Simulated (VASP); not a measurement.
The system is Zn2O.

```
Zn O
1.0
    -1.95028    1.95028    4.90225
     1.95028   -1.95028    4.90225
     1.95028    1.95028   -4.90225
Zn O
4 2
Direct
  0.20660 0.20660 0.00000
  0.95660 0.45660 0.50000
  0.54340 0.04340 0.50000
  0.79340 0.79340 0.00000
  0.00000 0.00000 0.00000
  0.75000 0.25000 0.50000
```

| Item | Value |
| --- | --- |
| Program | VASP 6.6.1 |
| Task | relaxation of cell and atoms |
| Functional | PBE |
| Potentials or basis | VASP PAW PBE potentials, release 64 (Zn, O) |
| Cutoff | 600 eV |
| k mesh | 6 × 6 × 6 |
| Occupations | gaussian, width 0.1 eV |
| Spin | no spin polarisation |

At the start: pressure 27.2 GPa; volume 12.43 Å³/atom.

Q: How do energy, volume and symmetry change on relaxing?

A: Over 58 steps the energy falls by 541.2 meV/atom and the volume is 12.61 Å³/atom (+1.4 %); space group I4_1/amd (No. 141, to 0.1 Å) before and after.

Step by step:
```
step  energy change (eV)  largest force (eV/Å)  pressure (GPa)  volume (Å³)
   1              0.0000                1.7478           27.21        74.58
   3             -1.4372                0.5161           -0.91        92.38
   5             -1.4907                0.4484           -0.85        91.89
   7             -1.5752                0.2337            6.53        84.25
   9             -1.6569                0.2382            2.57        87.27
  11             -1.8520                0.1921           -2.87        90.16
  13             -1.8937                0.1708           -6.11        92.05
  15             -2.0208                0.1691           -6.92        90.70
  17             -1.8671                0.9553           -6.35        84.51
  19             -2.3326                0.0680           -5.83        84.85
  21             -2.4281                0.1806           -0.79        79.55
  23             -2.4335                0.1600           -0.91        79.62
  25             -2.4714                0.0321           -0.28        78.78
  27             -2.5039                0.1130            0.90        77.61
  29             -2.5593                0.1583            0.59        77.42
  31             -2.4846                1.0985            5.53        76.10
  33             -2.6461                0.4696            1.72        76.72
  35             -2.6908                0.4010            0.46        77.31
  37             -2.7718                0.5420           -1.45        79.10
  39             -2.9602                0.4375            1.09        75.51
  41             -3.0507                0.2136            7.46        70.11
  43             -3.0731                0.7848            4.23        71.16
  45             -3.1132                0.3262            5.02        70.79
  47             -3.1955                0.2141            0.50        73.72
  49             -3.2050                0.1626           -1.57        75.31
  51             -3.2269                0.1449            0.07        75.10
  53             -3.2306                0.1544            0.15        75.13
  55             -3.2472                0.0287            0.34        75.53
  57             -3.2469                0.0389           -0.45        75.89
  58             -3.2474                0.0055           -0.03        75.66
```

Final structure:
```xyz
6
Lattice="-2.4124 2.4124 3.2501 2.4124 -2.4124 3.2501 2.4124 2.4124 -3.2501" Properties=species:S:1:pos:R:3 pbc="T T T"
Zn    0.0000    0.0000    1.9466
Zn    2.4124    0.0000    0.3216
Zn    2.4124    0.0000    2.9286
Zn    0.0000    0.0000    4.5536
O     0.0000    0.0000    0.0000
O     0.0000    2.4124    1.6251
```

Caveat: a cell axis changed by over 15 % at a fixed basis, so the end point is rough.

Timing: the PBE cell relaxation behind this (6 atoms in its input) took 58 min of wall time on one MPI rank of Intel Xeon 6975P-C (Granite Rapids). Launch command: `mpirun -np 1 vasp_std > vasp.out`. The host was shared with other jobs.
